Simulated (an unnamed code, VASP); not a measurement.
SrOs in VASP and in the unnamed code

```xyz
8
Lattice="5.7352 0.0000 0.0000 0.0000 5.7352 0.0000 0.0000 0.0000 5.7352" Properties=species:S:1:pos:R:3 pbc="T T T"
Sr    0.9060    0.9060    0.9060
Sr    1.9617    4.8293    3.7736
Sr    3.7736    1.9617    4.8293
Sr    4.8293    3.7736    1.9617
Os    4.8976    4.8976    4.8976
Os    3.7053    0.8377    2.0299
Os    2.0299    3.7053    0.8377
Os    0.8377    2.0299    3.7053
```

Alike in both runs: functional PBE; k mesh 4 × 4 × 4; occupations gaussian, width 0.1 eV; no spin polarisation.

The unnamed code relaxed the structure, and its values are those at the end. VASP's run is a single point on that final structure, the one shown.

```csv
,VASP,unnamed code
version,VASP 6.6.1,unnamed code
potentials or method,"VASP PAW PBE potentials, release 64 (Sr_sv, Os)","scalar-relativistic, plane waves, PAW"
plane-wave cutoff (eV),520,420
valence electrons in the cell,72,104
```

The unnamed code gave:

```
gap on the k mesh at the Fermi level (eV) : none
pressure (GPa)                            : 0.2
rms of the force components (eV/Å)        : 0.009
```

Task: Which values does VASP return?

Result: gap on the k mesh at the Fermi level (eV): none; pressure (GPa): 0.5; rms of the force components (eV/Å): 0.013.

A gap of «none» marks a metal or a gap that the smearing closes. VASP's potentials hold 72 valence electrons a cell and the unnamed code's 104, so a difference there can come from the potentials and not from the codes.

Neither program's run includes spin-orbit coupling.

Run times:

|  | VASP | unnamed code |
| --- | --- | --- |
| wall time | not given | 59 s |
| run on | 1 core | 1 thread |
| processor | Intel Xeon 6975P-C (Granite Rapids) | Arm Neoverse V2 |
| launch command | `mpirun -np 1 vasp_std > vasp.out` | `dft run input.yaml --threads 1 --pin off --max-ram 2560MiB --backend cpu --events-out ev --progress --plain --runs-dir out` |

Each time is that of a single run on a host shared with other jobs, which can slow it. The unnamed code's time covers its whole relaxation, of 5 steps. The unnamed code was a development build. These times show the scale of the cost.
